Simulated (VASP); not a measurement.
# ZnBrF in VASP: notebook

Aim: see how the results for ZnBrF move with the level of theory and the settings. Levels: PBE, r2SCAN. Tasks: single point.

All numbers are computed with VASP 6.6.1; they aren't measurements. Logs are shortened: lines on timing, memory, paths and dates and some standing lists are left out, and cuts for length are marked.

## 1. The cell of the first run

The cell holds a slab with vacuum, 3 atoms: a = 3.479 Å, b = 3.479 Å, c = 28.594 Å, α = 90.00°, β = 90.00°, γ = 120.00°.

## 2. Single point, PBE

Contents of INCAR:

```
PREC = Accurate ; ENCUT = 520
EDIFF = 1E-6 ; ISMEAR = 0
SIGMA = 0.01 ; LREAL = False
LASPH = True ; NELM = 100
ALGO = Normal ; ISIF = 2
LWAVE = False ; LCHARG = False
LDIPOL = True ; IDIPOL = 3
DIPOL = 0.5 0.5 0.315 ; GGA = PE
NBANDS = 20
```

Contents of KPOINTS:

```
Automatic mesh
0
Gamma
  12 12 1
```

Contents of POSCAR:

```
ZnBrF
1.0
    3.4791880506      0.0000000000      0.0000000000
   -1.7395940253      3.0130652364      0.0000000000
    0.0000000000      0.0000000000     28.5939098752
Zn F Br
1 1 1
Direct
    0.0000000000      0.0000000000      0.3227560504
    0.3333333333      0.6666666667      0.3527449219
    0.6666666667      0.3333333333      0.2687560432
```

Potentials or basis: VASP PAW PBE potentials, release 64 (Zn, F, Br).

Command:

```
$ cat potpaw_PBE.64/Zn/POTCAR potpaw_PBE.64/F/POTCAR potpaw_PBE.64/Br/POTCAR > POTCAR
$ mpirun -np 1 vasp_std > vasp.out
```

OUTCAR:

```text
PREC = Accurate
   ENCUT = 520
   EDIFF = 1E-6
   ISMEAR = 0
   LREAL = False
   LASPH = True
   NELM = 100
   ISIF = 2
   GGA = PE

 ion  position               nearest neighbor table
   1  0.000  0.000  0.323-   2 2.18   2 2.18   2 2.18   3 2.53   3 2.53   3 2.53
   2  0.333  0.667  0.353-   1 2.18   1 2.18   1 2.18
   3  0.667  0.333  0.269-   1 2.53   1 2.53   1 2.53

  LATTYP: Found a hexagonal cell.
 ALAT       =     3.4791880506
 C/A-ratio  =     8.2185583128

  Lattice vectors:

 A1 = (   3.4791880506,   0.0000000000,   0.0000000000)
 A2 = (  -1.7395940253,   3.0130652364,   0.0000000000)
 A3 = (   0.0000000000,   0.0000000000,  28.5939098752)

Analysis of symmetry for initial positions (statically):
=====================================================================
 Subroutine PRICEL returns:
 Original cell was already a primitive cell.

 Routine SETGRP: Setting up the symmetry group for a
 hexagonal supercell.

 Subroutine GETGRP returns: Found  6 space group operations
 (whereof  6 operations were pure point group operations)
 out of a pool of 24 trial point group operations.

The static configuration has the point symmetry C_3v.

Analysis of symmetry for dynamics (positions and initial velocities):
=====================================================================
 Subroutine PRICEL returns:
 Original cell was already a primitive cell.

 Routine SETGRP: Setting up the symmetry group for a
 hexagonal supercell.

 Subroutine GETGRP returns: Found  6 space group operations
 (whereof  6 operations were pure point group operations)
 out of a pool of 24 trial point group operations.

The dynamic configuration has the point symmetry C_3v.

 Subroutine INISYM returns: Found  6 space group operations
 (whereof  6 operations are pure point group operations),
 and found     1 'primitive' translations

----------------------------------------------------------------------------------------

                                     Primitive cell

  volume of cell :     299.7505

  direct lattice vectors                    reciprocal lattice vectors
     3.479188051  0.000000000  0.000000000     0.287423383  0.165943968  0.000000000
    -1.739594025  3.013065236  0.000000000     0.000000000  0.331887935  0.000000000
     0.000000000  0.000000000 28.593909875     0.000000000  0.000000000  0.034972482

  length of vectors
     3.479188051  3.479188051 28.593909875     0.331887935  0.331887935  0.034972482

  position of ions in fractional coordinates (direct lattice)
     0.000000000  0.000000000  0.322756050
     0.333333333  0.666666667  0.352744922
     0.666666667  0.333333333  0.268756043

  ion indices of the primitive-cell ions
   primitive index   ion index
                 1           1
                 2           2
                 3           3

----------------------------------------------------------------------------------------

 KPOINTS: Automatic mesh

Automatic generation of k-mesh.
 Grid dimensions read from file:
 generate k-points for:   12   12    1

 Generating k-lattice:

  Cartesian coordinates                     Fractional coordinates (reciprocal lattice)
     0.023951949  0.013828664  0.000000000     0.083333333  0.000000000  0.000000000
     0.000000000  0.027657328  0.000000000     0.000000000  0.083333333  0.000000000
     0.000000000  0.000000000  0.034972482     0.000000000  0.000000000  1.000000000

  Length of vectors
     0.027657328  0.027657328  0.034972482

  Shift w.r.t. Gamma in fractional coordinates (k-lattice)
     0.000000000  0.000000000  0.000000000

 Subroutine IBZKPT returns following result:
 ===========================================

 Found     19 irreducible k-points:

 Following reciprocal coordinates:
            Coordinates               Weight
  0.000000  0.000000  0.000000      1.000000
  0.083333  0.000000  0.000000      6.000000
  0.166667 -0.000000  0.000000      6.000000
  0.250000  0.000000  0.000000      6.000000
  0.333333  0.000000  0.000000      6.000000
  0.416667  0.000000  0.000000      6.000000
[... 11 lines left out ...]
  0.333333  0.250000  0.000000     12.000000
  0.333333  0.333333  0.000000      2.000000
   k-points           NKPTS =     19   k-points in BZ     NKDIM =     19   number of bands    NBANDS=     20
   number of dos      NEDOS =    301   number of ions     NIONS =      3
   total plane-waves  NPLWV = 169344
   dimension x,y,z NGX =    28 NGY =   28 NGZ =  216
   dimension x,y,z NGXF=    56 NGYF=   56 NGZF=  432
   ions per type =               1   1   1
   NGX,Y,Z   is equivalent  to a cutoff of  13.38, 13.38, 12.56 a.u.
   NGXF,Y,Z  is equivalent  to a cutoff of  26.76, 26.76, 25.12 a.u.
 SYSTEM =  unknown system
   PREC   = accura    normal or accurate (medium, high low for compatibility)
   ISTART =      0    job   : 0-new  1-cont  2-samecut
   ICHARG =      2    charge: 1-file 2-atom 10-const
   ISPIN  =      1    spin polarized calculation?
   LNONCOLLINEAR =      F non collinear calculations
   LSORBIT =      F    spin-orbit coupling
   LASPH  =      T    aspherical Exc in radial PAW
   ENCUT  =  520.0 eV  38.22 Ry    6.18 a.u.   6.47  6.47 53.17*2*pi/ulx,y,z
   NELM   =    100;   NELMIN=  2; NELMDL= -5     # of ELM steps
   EDIFF  = 0.1E-05   stopping-criterion for ELM
   LREAL  =      F    real-space projection
   EDIFFG = 0.1E-04   stopping-criterion for IOM
   NSW    =      0    number of steps for IOM
   IBRION =     -1    ionic relax: 0-MD 1-quasi-New 2-CG
   NFREE  =      0    steps in history (QN), initial steepest desc. (CG)
   ISIF   =      2    stress and relaxation
   ISYM   =      2    0-nonsym 1-usesym 2-fastsym
   POTIM  = 0.5000    time-step for ionic-motion
   TEBEG  =    0.0;   TEEND  =   0.0 temperature during run
   PSTRESS=    0.0 pullay stress
   NELECT =      26.0000    total number of electrons
   NUPDOWN=      -1.0000    fix difference up-down
   EMIN   =  10.00;   EMAX   =-10.00  energy-range for DOS
   EFERMI =   0.00;   METHOD = LEGACY
   ISMEAR =     0;   SIGMA  =   0.01  broadening in eV -4-tet -1-fermi 0-gaus
   EFERMI_NEDOS =   21; number of points for ismear=-14 and -15
   IALGO  =     38    algorithm
   IMIX   =      4    mixing-type and parameters
     AMIX     =   0.40;   BMIX     =  1.00
     AMIX_MAG =   1.60;   BMIX_MAG =  1.00
  volume/ion in A,a.u.               =      99.92       674.27
  Fermi-wavevector in a.u.,A,eV,Ry     =   0.724679  1.369446  7.145240  0.525160
  Thomas-Fermi vector in A             =   1.815210
   LORBIT       =      0    0 simple, 1 ext, 2 COOP (PROOUT), +10 PAW based schemes
   GGA     = PE    functional components
   LHFCALC =     F    Hartree Fock is set to
   AEXX    =    0.0000 exact exchange contribution
   IVDW    =     0    specifies the selected vdW correction
   LEPSILON=     F    determine dielectric tensor
   LRPA    =     F    only Hartree local field effects (RPA)
 non-spin polarized calculation
 Gauss-broadening in eV      SIGMA  =   0.01
  energy-cutoff  :      520.00
  volume of cell :      299.75
 maximum number of plane-waves:      8139
 NGX is ok and might be reduce to    28
   NGX = 13   NGY = 13   NGZ =107

 dipolmoment           0.000000      0.000000     -0.000390 electrons x Angstroem

 number of electron      25.9999990 magnetization

 dipolmoment           0.000000      0.000000      0.002174 electrons x Angstroem

 Free energy of the ion-electron system (eV)
  ---------------------------------------------------
  ext. energy  EPLUGINS =         0.00000000
  ---------------------------------------------------
  free energy    TOTEN  =        -8.72322244 eV

  energy without entropy =       -8.72322244  energy(sigma->0) =       -8.72322244

 E-fermi :  -4.9534     XC(G=0):  -2.0453

 val. band max:       -5.0298341010   @ k =   0.0000   0.0000   0.0000
 cond. band min:      -2.6573977572   @ k =   0.0000   0.0000   0.0000
 fundamental gap:      2.3724363437
 Fermi energy:        -4.9533753316

 k-point     1 :       0.0000    0.0000    0.0000
  band No.  band energies     occupation
      1     -27.4562      2.00000
      2     -19.7718      2.00000
      3     -11.2751      2.00000
      4     -11.2751      2.00000
      5     -11.0872      2.00000
      6     -10.5840      2.00000
[... 12 lines left out ...]
     19       1.8548      0.00000
     20       2.3598      0.00000

 k-point     2 :       0.0833    0.0000    0.0000
  band No.  band energies     occupation
      1     -27.4491      2.00000
      2     -19.7252      2.00000
      3     -11.2873      2.00000
      4     -11.2565      2.00000
      5     -11.0438      2.00000
      6     -10.5948      2.00000
[... 12 lines left out ...]
     19       2.0205      0.00000
     20       2.4583      0.00000

 k-point     3 :       0.1667   -0.0000    0.0000
  band No.  band energies     occupation
      1     -27.4294      2.00000
      2     -19.5929      2.00000
      3     -11.2889      2.00000
      4     -11.2064      2.00000
      5     -10.9527      2.00000
      6     -10.6284      2.00000
[... 12 lines left out ...]
     19       2.3384      0.00000
     20       2.7927      0.00000

 k-point     4 :       0.2500    0.0000    0.0000
  band No.  band energies     occupation
      1     -27.4026      2.00000
      2     -19.3991      2.00000
      3     -11.2520      2.00000
      4     -11.1426      2.00000
      5     -10.8713      2.00000
      6     -10.6794      2.00000
[... 12 lines left out ...]
     19       2.7619      0.00000
     20       3.2721      0.00000

 k-point     5 :       0.3333    0.0000    0.0000
  band No.  band energies     occupation
      1     -27.3756      2.00000
      2     -19.1873      2.00000
      3     -11.2150      2.00000
      4     -11.0907      2.00000
      5     -10.8730      2.00000
      6     -10.6733      2.00000
[... 12 lines left out ...]
     19       3.5204      0.00000
     20       3.6279      0.00000

 k-point     6 :       0.4167    0.0000    0.0000
  band No.  band energies     occupation
      1     -27.3559      2.00000
      2     -19.0182      2.00000
      3     -11.2964      2.00000
      4     -11.0646      2.00000
      5     -10.8246      2.00000
      6     -10.6073      2.00000
[... 12 lines left out ...]
     19       4.2013      0.00000
     20       4.5174      0.00000

 k-point     7 :       0.5000    0.0000    0.0000
  band No.  band energies     occupation
      1     -27.3488      2.00000
      2     -18.9528      2.00000
      3     -11.3646      2.00000
      4     -11.0580      2.00000
      5     -10.7720      2.00000
      6     -10.5512      2.00000
[... 12 lines left out ...]
     19       5.0327      0.00000
     20       5.3154      0.00000
[... 162 lines left out ...]
 k-point    15 :       0.3333    0.1667    0.0000
  band No.  band energies     occupation
      1     -27.3490      2.00000
      2     -18.9562      2.00000
      3     -11.1647      2.00000
      4     -11.0487      2.00000
      5     -10.8112      2.00000
      6     -10.6334      2.00000
[... 12 lines left out ...]
     19       4.4698      0.00000
     20       4.6163      0.00000

 k-point    16 :       0.4167    0.1667    0.0000
  band No.  band energies     occupation
      1     -27.3428      2.00000
      2     -18.8986      2.00000
      3     -11.2047      2.00000
      4     -11.0572      2.00000
      5     -10.7432      2.00000
      6     -10.5758      2.00000
[... 12 lines left out ...]
     19       5.1492      0.00000
     20       5.4846      0.00000

 k-point    17 :       0.2500    0.2500    0.0000
  band No.  band energies     occupation
      1     -27.3490      2.00000
      2     -18.9574      2.00000
      3     -11.1146      2.00000
      4     -10.9486      2.00000
      5     -10.8995      2.00000
      6     -10.6266      2.00000
[... 12 lines left out ...]
     19       4.4615      0.00000
     20       4.6740      0.00000

 k-point    18 :       0.3333    0.2500    0.0000
  band No.  band energies     occupation
      1     -27.3394      2.00000
      2     -18.8669      2.00000
      3     -11.0854      2.00000
      4     -11.0161      2.00000
      5     -10.7383      2.00000
      6     -10.6292      2.00000
[... 12 lines left out ...]
     19       5.2497      0.00000
     20       5.4744      0.00000

 k-point    19 :       0.3333    0.3333    0.0000
  band No.  band energies     occupation
      1     -27.3359      2.00000
      2     -18.8335      2.00000
      3     -11.0447      2.00000
      4     -10.9954      2.00000
      5     -10.6445      2.00000
      6     -10.6306      2.00000
[... 12 lines left out ...]
     19       5.7176      0.00000
     20       5.7869      0.00000

------------------------ aborting loop because EDIFF is reached ----------------------------------------

 vacuum level on the upper side and lower side of the slab       (xc-potential included)        -0.058        -0.030

  FORCE on cell =-STRESS in cart. coord.  units (eV):
  Direction    XX          YY          ZZ          XY          YZ          ZX
  --------------------------------------------------------------------------------------
  -------------------------------------------------------------------------------------
  Total        1.0308407      1.0308407      0.6081647      0.0000000     -0.0000000      0.0000000
  in kB        5.5098800      5.5098800      3.2506617      0.0000000     -0.0000000      0.0000000
  external PRESSURE =       4.7568072 kB  Pullay stress =       0.0000000 kB

 VOLUME and BASIS-vectors are now :
 -----------------------------------------------------------------------------
  energy-cutoff  :      520.00
  volume of cell :      299.75
      direct lattice vectors                 reciprocal lattice vectors
     3.479188051  0.000000000  0.000000000     0.287423383  0.165943968  0.000000000
    -1.739594025  3.013065236  0.000000000     0.000000000  0.331887935  0.000000000
     0.000000000  0.000000000 28.593909875     0.000000000  0.000000000  0.034972482

 POSITION                                       TOTAL-FORCE (eV/Angst)
 -----------------------------------------------------------------------------------
      0.00000      0.00000      9.22886        -0.000000     -0.000000      0.017993
     -0.00000      2.00871     10.08636        -0.000000      0.000000      0.260053
      1.73959      1.00436      7.68479         0.000000     -0.000000     -0.278045
 -----------------------------------------------------------------------------------
    total drift:                               -0.000000     -0.000000      0.001488

  FREE ENERGIE OF THE ION-ELECTRON SYSTEM (eV)
  ---------------------------------------------------
  free  energy   TOTEN  =        -8.7232224400 eV

  energy  without entropy=       -8.7232224400  energy(sigma->0) =       -8.72322244

 vacuum level on the upper side and lower side of the slab         1.251         1.230
```

Wall time 2.5 min (1 thread of Intel Xeon Platinum 8488C (Sapphire Rapids), shared host); peak memory 0.45 GiB.

What came out:

| Item | Value |
| --- | --- |
| Free energy | -8.7232 eV |
| Largest force | 0.278 eV/Å |
| Band gap on the k mesh | 2.37 eV |

Forces on the atoms (eV/Å):
```
Zn   0.000  0.000  0.018
F    0.000  0.000  0.260
Br   0.000  0.000 -0.278
```

Levels at points of the mesh, in eV from the valence-band top:
| k point | band 11 | band 12 | band 13 | band 14 | band 15 | band 16 |
| --- | --- | --- | --- | --- | --- | --- |
| (0.00, 0.00, 0.00) | -2.49 | 0.00 | 0.00 | 2.37 | 5.58 | 6.20 |
| (0.50, 0.00, 0.00) | -3.06 | -1.47 | -0.75 | 3.75 | 6.53 | 7.66 |

## 3. Single point, r2SCAN

POSCAR is that of step 2.

Contents of INCAR.step1:

```
SYSTEM = ZnBrF
PREC     = Accurate       ! precision mode
ENCUT    = 520            ! plane-wave cutoff, eV
ISMEAR   = 0              ! smearing method
SIGMA    = 0.01           ! smearing width, eV
LREAL    = .FALSE.        ! projectors in reciprocal space
LASPH    = .TRUE.         ! aspherical terms in the spheres
NELM     = 80             ! most SCF steps
LDIPOL   = .TRUE.       
IDIPOL   = 3            
DIPOL    = 0.5 0.5 0.315
NBANDS   = 20             ! bands
GGA      = PE             ! functional
ALGO     = Normal         ! electronic algorithm
EDIFF    = 1E-4           ! SCF threshold, eV
LWAVE    = .TRUE.         ! write WAVECAR
LCHARG   = .FALSE.        ! write CHGCAR
```

Contents of INCAR.step2:

```
SYSTEM = ZnBrF
PREC     = Accurate       ! precision mode
ENCUT    = 520            ! plane-wave cutoff, eV
EDIFF    = 1E-6           ! SCF threshold, eV
ISMEAR   = 0              ! smearing method
SIGMA    = 0.01           ! smearing width, eV
LREAL    = .FALSE.        ! projectors in reciprocal space
LASPH    = .TRUE.         ! aspherical terms in the spheres
NELM     = 80             ! most SCF steps
ALGO     = Normal         ! electronic algorithm
ISIF     = 2              ! what is computed and relaxed
LWAVE    = .FALSE.        ! write WAVECAR
LCHARG   = .TRUE.         ! write CHGCAR
LDIPOL   = .TRUE.       
IDIPOL   = 3            
DIPOL    = 0.5 0.5 0.315
METAGGA  = R2SCAN         ! meta-GGA
LMIXTAU  = .TRUE.       
LELF     = .TRUE.         ! ELF
LVHAR    = .TRUE.       
LVACPOTAV= .TRUE.       
NBANDS   = 20             ! bands
ISTART   = 1
```

Contents of KPOINTS:

```
Automatic mesh
0
G
  12 12 1
  0 0 0
```

Potentials or basis: VASP PAW PBE potentials, release 64 (Zn, F, Br).

Command:

```
$ cat potpaw_PBE.64/Zn/POTCAR potpaw_PBE.64/F/POTCAR potpaw_PBE.64/Br/POTCAR > POTCAR
$ cp INCAR.step1 INCAR
$ mpirun -np 1 vasp_std > vasp.out
$ cp INCAR.step2 INCAR
$ mpirun -np 1 vasp_std > vasp.out
```

Wall time 7.4 min (1 thread of Intel Xeon Platinum 8488C (Sapphire Rapids), shared host); peak memory 0.5 GiB.

Results (log left out):

| Item | Value |
| --- | --- |
| Free energy | -29.9367 eV |
| Largest force | 0.027 eV/Å |
| Band gap on the k mesh | 2.92 eV |
| Ionisation potential of the upper face | 6.59 eV |

Forces in eV/Å, atoms in the order of the input:
```
Zn   0.000  0.000 -0.007
F    0.000  0.000  0.027
Br   0.000  0.000 -0.020
```

Levels at points of the mesh, in eV from the valence-band top:
```tsv
k point	band 11	band 12	band 13	band 14	band 15	band 16
(0.00, 0.00, 0.00)	-2.62	0.00	0.00	2.92	6.38	6.66
(0.50, 0.00, 0.00)	-3.23	-1.52	-0.77	4.32	7.24	8.30
```

Caveat: the PAW data sets were made with another functional, which shifts forces and pressure a little.
